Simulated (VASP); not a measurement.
# NbC (Fm-3m) in VASP: settings compared

Aim: see how the results for NbC move with the level of theory and the settings. Levels: RPBE+D4, revPBE+D3(BJ), revPBE+D4. Tasks: single point.

Program: VASP 6.6.1. These are calculated values, not measurements. Logs are shortened: lines on timing, memory, paths and dates and some standing lists are left out, and cuts for length are marked.

## Step 1: The cell of the first run

It takes space group Fm-3m (No. 225, cubic). The conventional cell has a = 4.450 Å, b = 4.450 Å, c = 4.450 Å, α = 90.00°, β = 90.00°, γ = 90.00°. Within 2.9 Å of Nb (site symmetry m-3m) lie 6 C at 2.22 Å. Within 2.9 Å of C (site symmetry m-3m) lie 6 Nb at 2.22 Å.

## Step 2: Single point, RPBE+D4

Input file INCAR:

```
PREC     = Accurate       # precision mode
ENCUT    = 600            # plane-wave cutoff, eV
EDIFF    = 1E-6           # SCF threshold, eV
ISMEAR   = -1             # smearing method
SIGMA    = 0.05           # smearing width, eV
LREAL    = False          # projectors in reciprocal space
LASPH    = True           # aspherical terms in the spheres
NELM     = 120            # most SCF steps
ALGO     = Normal         # electronic algorithm
ISIF     = 2              # what is computed and relaxed
LWAVE    = False          # write WAVECAR
LCHARG   = False          # write CHGCAR
GGA      = RP             # functional
IVDW     = 13             # dispersion correction
NBANDS   = 16             # bands
GGA_COMPAT= False
```

Input file KPOINTS:

```
regular mesh
0
Gamma
  10 10 10
```

Input file POSCAR:

```
NbC
1.0
    0.0000000000      2.2247900948      2.2247900948
    2.2247900948      0.0000000000      2.2247900948
    2.2247900948      2.2247900948      0.0000000000
Nb C
1 1
Direct
    0.0000000000      0.0000000000      0.0000000000
    0.5000000000      0.5000000000      0.5000000000
```

Potentials or basis: VASP PAW PBE potentials, release 64 (Nb_sv, C).

Started as:

```bash
> cat potpaw_PBE.64/Nb_sv/POTCAR potpaw_PBE.64/C/POTCAR > POTCAR
> mpirun -np 1 vasp_std > vasp.out
```

OUTCAR:

```text
PREC = Accurate
   ENCUT = 600
   EDIFF = 1E-6
   ISMEAR = -1
   LREAL = False
   LASPH = True
   NELM = 120
   ISIF = 2
   GGA = RP
   IVDW = 13

 ion  position               nearest neighbor table
   1  0.000  0.000  0.000-   2 2.22   2 2.22   2 2.22   2 2.22   2 2.22   2 2.22
   2  0.500  0.500  0.500-   1 2.22   1 2.22   1 2.22   1 2.22   1 2.22   1 2.22

  LATTYP: Found a face centered cubic cell.
 ALAT       =     4.4495801896

  Lattice vectors:

 A1 = (   0.0000000000,   2.2247900948,   2.2247900948)
 A2 = (   2.2247900948,   0.0000000000,   2.2247900948)
 A3 = (   2.2247900948,   2.2247900948,   0.0000000000)

Analysis of symmetry for initial positions (statically):
=====================================================================
 Subroutine PRICEL returns:
 Original cell was already a primitive cell.

 Routine SETGRP: Setting up the symmetry group for a
 face centered cubic supercell.

 Subroutine GETGRP returns: Found 48 space group operations
 (whereof 48 operations were pure point group operations)
 out of a pool of 48 trial point group operations.

The static configuration has the point symmetry O_h .

Analysis of symmetry for dynamics (positions and initial velocities):
=====================================================================
 Subroutine PRICEL returns:
 Original cell was already a primitive cell.

 Routine SETGRP: Setting up the symmetry group for a
 face centered cubic supercell.

 Subroutine GETGRP returns: Found 48 space group operations
 (whereof 48 operations were pure point group operations)
 out of a pool of 48 trial point group operations.

The dynamic configuration has the point symmetry O_h .

 Subroutine INISYM returns: Found 48 space group operations
 (whereof 48 operations are pure point group operations),
 and found     1 'primitive' translations

----------------------------------------------------------------------------------------

                                     Primitive cell

  volume of cell :      22.0240

  direct lattice vectors                    reciprocal lattice vectors
     0.000000000  2.224790095  2.224790095    -0.224740303  0.224740303  0.224740303
     2.224790095  0.000000000  2.224790095     0.224740303 -0.224740303  0.224740303
     2.224790095  2.224790095  0.000000000     0.224740303  0.224740303 -0.224740303

  length of vectors
     3.146328325  3.146328325  3.146328325     0.389261623  0.389261623  0.389261623

  position of ions in fractional coordinates (direct lattice)
     0.000000000  0.000000000  0.000000000
     0.500000000  0.500000000  0.500000000

[... 77 lines left out ...]
   LREAL  =      F    real-space projection
   EDIFFG = 0.1E-04   stopping-criterion for IOM
   NSW    =      0    number of steps for IOM
   IBRION =     -1    ionic relax: 0-MD 1-quasi-New 2-CG
   NFREE  =      0    steps in history (QN), initial steepest desc. (CG)
   ISIF   =      2    stress and relaxation
   ISYM   =      2    0-nonsym 1-usesym 2-fastsym
   POTIM  = 0.5000    time-step for ionic-motion
   TEBEG  =    0.0;   TEEND  =   0.0 temperature during run
   PSTRESS=    0.0 pullay stress
   NELECT =      17.0000    total number of electrons
   NUPDOWN=      -1.0000    fix difference up-down
   EMIN   =  10.00;   EMAX   =-10.00  energy-range for DOS
   EFERMI =   0.00;   METHOD = LEGACY
   ISMEAR =    -1;   SIGMA  =   0.05  broadening in eV -4-tet -1-fermi 0-gaus
   EFERMI_NEDOS =   21; number of points for ismear=-14 and -15
   IALGO  =     38    algorithm
   IMIX   =      4    mixing-type and parameters
     AMIX     =   0.40;   BMIX     =  1.00
     AMIX_MAG =   1.60;   BMIX_MAG =  1.00
  volume/ion in A,a.u.               =      11.01        74.31
  Fermi-wavevector in a.u.,A,eV,Ry     =   1.501731  2.837860 30.683797  2.255195
  Thomas-Fermi vector in A             =   2.613063
   LORBIT       =      0    0 simple, 1 ext, 2 COOP (PROOUT), +10 PAW based schemes
   GGA     = RP    functional components
   LHFCALC =     F    Hartree Fock is set to
   AEXX    =    0.0000 exact exchange contribution
   IVDW    =    13    specifies the selected vdW correction
   LEPSILON=     F    determine dielectric tensor
   LRPA    =     F    only Hartree local field effects (RPA)
 non-spin polarized calculation
  energy-cutoff  :      600.00
  volume of cell :       22.02
 maximum number of plane-waves:       754
 NGX is ok and might be reduce to    28
   NGX = 13   NGY = 13   NGZ = 13

 number of electron      17.0000001 magnetization

 Free energy of the ion-electron system (eV)
  ---------------------------------------------------
  ext. energy  EPLUGINS =         0.00000000
  ---------------------------------------------------
  free energy    TOTEN  =       -19.53226897 eV

  energy without entropy =      -19.52948033  energy(sigma->0) =      -19.53087465

 E-fermi :  12.8010     XC(G=0): -13.1001

 val. band max:       12.6925126659   @ k =  -0.4000   0.4000   0.1000
 cond. band min:      12.9691885071   @ k =  -0.2000   0.2000   0.0000
 fundamental gap:      0.2766758412
 Fermi energy:        12.8009742990

 k-point     1 :       0.0000    0.0000    0.0000
  band No.  band energies     occupation
      1     -42.9062      2.00000
      2     -18.6006      2.00000
      3     -18.6006      2.00000
      4     -18.6006      2.00000
      5      -0.7070      2.00000
      6      11.5350      2.00000
[... 433 lines left out ...]
      3     -18.8557      2.00000
      4     -18.8285      2.00000
      5       1.0225      2.00000
      6       7.6167      2.00000
[... 8 lines left out ...]
     15      25.7200      0.00000
     16      28.3988      0.00000

 [... further k-points ...]

------------------------ aborting loop because EDIFF is reached ----------------------------------------

  DFT-D4 for vdW energy calculation

  Edisp (eV):   -1.36548

  FORCE on cell =-STRESS in cart. coord.  units (eV):
  Direction    XX          YY          ZZ          XY          YZ          ZX
  --------------------------------------------------------------------------------------
  -------------------------------------------------------------------------------------
  Total      -0.11252    -0.11252    -0.11252     0.00000     0.00000     0.00000
  in kB      -8.18535    -8.18535    -8.18535     0.00000     0.00000     0.00000
  external pressure =       -8.19 kB  Pullay stress =        0.00 kB

 VOLUME and BASIS-vectors are now :
 -----------------------------------------------------------------------------
  energy-cutoff  :      600.00
  volume of cell :       22.02
      direct lattice vectors                 reciprocal lattice vectors
     0.000000000  2.224790095  2.224790095    -0.224740303  0.224740303  0.224740303
     2.224790095  0.000000000  2.224790095     0.224740303 -0.224740303  0.224740303
     2.224790095  2.224790095  0.000000000     0.224740303  0.224740303 -0.224740303

 POSITION                                       TOTAL-FORCE (eV/Angst)
 -----------------------------------------------------------------------------------
      0.00000      0.00000      0.00000         0.000000     -0.000000     -0.000000
      2.22479      2.22479      2.22479        -0.000000      0.000000      0.000000
 -----------------------------------------------------------------------------------
    total drift:                               -0.000000      0.000000      0.000000

  FREE ENERGIE OF THE ION-ELECTRON SYSTEM (eV)
  ---------------------------------------------------
  free  energy   TOTEN  =       -20.8977442040 eV

  energy  without entropy=      -20.8949555631  energy(sigma->0) =      -20.89634988
```

OSZICAR:

```text
N       E                     dE             d eps       ncg     rms          rms(c)
DAV:   1     0.153131699026E+03    0.15313E+03   -0.95268E+03  1504   0.119E+03
DAV:   2    -0.165778679270E+02   -0.16971E+03   -0.16036E+03  1768   0.399E+02
DAV:   3    -0.228667384247E+02   -0.62889E+01   -0.61721E+01  2184   0.703E+01
DAV:   4    -0.231665933314E+02   -0.29985E+00   -0.29940E+00  2008   0.131E+01
DAV:   5    -0.231724348715E+02   -0.58415E-02   -0.58398E-02  2168   0.182E+00    0.130E+01
DAV:   6    -0.196052123571E+02    0.35672E+01   -0.74014E+00  2360   0.286E+01    0.356E+00
DAV:   7    -0.195349595342E+02    0.70253E-01   -0.52207E-01  1912   0.693E+00    0.243E+00
DAV:   8    -0.195406641562E+02   -0.57046E-02   -0.12631E-01  2512   0.385E+00    0.154E+00
DAV:   9    -0.195317177366E+02    0.89464E-02   -0.24445E-02  2200   0.169E+00    0.275E-01
DAV:  10    -0.195322819217E+02   -0.56419E-03   -0.10875E-03  1768   0.412E-01    0.711E-02
DAV:  11    -0.195322681312E+02    0.13791E-04   -0.75908E-05  2064   0.723E-02    0.261E-02
DAV:  12    -0.195322689671E+02   -0.83592E-06   -0.51601E-06  1832   0.224E-02
   1 F= -.20897744E+02 E0= -.20896350E+02  d E =-.278864E-02
```

stdout:

```text
POSCAR found type information on POSCAR NbC
 POSCAR found :  2 types and       2 ions
 scaLAPACK will be used
 -----------------------------------------------------------------------------
|                                                                             |
|                                                                             |
|     You enforced a specific xc type in the INCAR file but a different       |
|     I HOPE YOU KNOW WHAT YOU ARE DOING!                                     |
|                                                                             |
 -----------------------------------------------------------------------------

 LDA part: xc-table for (Slater+PW92), standard interpolation
 POSCAR, INCAR and KPOINTS ok, starting setup
 FFT: planning ... GRIDC
 FFT: planning ... GRID_SOFT
 FFT: planning ... GRID
 WAVECAR not read
 entering main loop
```

It took 23 s on 1 thread of Intel Xeon Platinum 8375C at 2.90GHz (Ice Lake), shared host; peak memory 0.17 GiB.

What came out:

| Quantity | Value |
| --- | --- |
| Free energy | -20.8977 eV |
| Pressure | -0.8 GPa |
| Band gap on the k mesh | zero (an odd number of electrons rules out a gap without spin polarisation) |
| Dispersion energy per atom | -0.683 eV |

Caveat: the PAW data sets were made with another functional, which shifts forces and pressure a little.

(Continued in part 2 of 2.)
